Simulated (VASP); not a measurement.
Here is a VASP 6.6.1 calculation.

The input INCAR:

```
SYSTEM = TiO2
ALGO = Normal ; EDIFF = 1E-6
ENCUT = 600 ; GGA = PE
GGA_COMPAT = .False. ; ISIF = 2
ISMEAR = 0 ; LASPH = .True.
LCHARG = .True. ; LELF = .True.
LREAL = .False. ; LVHAR = .True.
LWAVE = .False. ; NBANDS = 33
NELM = 120 ; PREC = Accurate
SIGMA = 0.02
```

Contents of KPOINTS:

```
k-points
0
Gamma
  10 10 10
  0 0 0
```

Contents of POSCAR:

```
TiO2
1.0
   -1.8991982161      1.8991982161      4.8494220451
    1.8991982161     -1.8991982161      4.8494220451
    1.8991982161      1.8991982161     -4.8494220451
Ti O
2 4
Direct
    0.0000000000      0.0000000000      0.0000000000
    0.7500000000      0.2500000000      0.5000000000
    0.2064532740      0.2064532740      0.0000000000
    0.9564532740      0.4564532740      0.5000000000
    0.5435467260      0.0435467260      0.5000000000
    0.7935467260      0.7935467260      0.0000000000
```

Potentials or basis: VASP PAW PBE potentials, release 64 (Ti_sv, O).

Command:

```sh
$ cat potpaw_PBE.64/Ti_sv/POTCAR potpaw_PBE.64/O/POTCAR > POTCAR
$ mpirun -np 1 vasp_std > vasp.out
```

(1) Predict the largest force.

(2) Estimate the pressure.

(3) Predict the band gap on the k mesh.

## Answers

(1) 0.021 eV/Å.

(2) 0.5 GPa.

(3) 2.11 eV (least direct gap 2.41 eV).

The PBE single point behind this (6 atoms in its input) took 20 min on one MPI rank of virtual AMD Turin. The host was shared with other jobs.
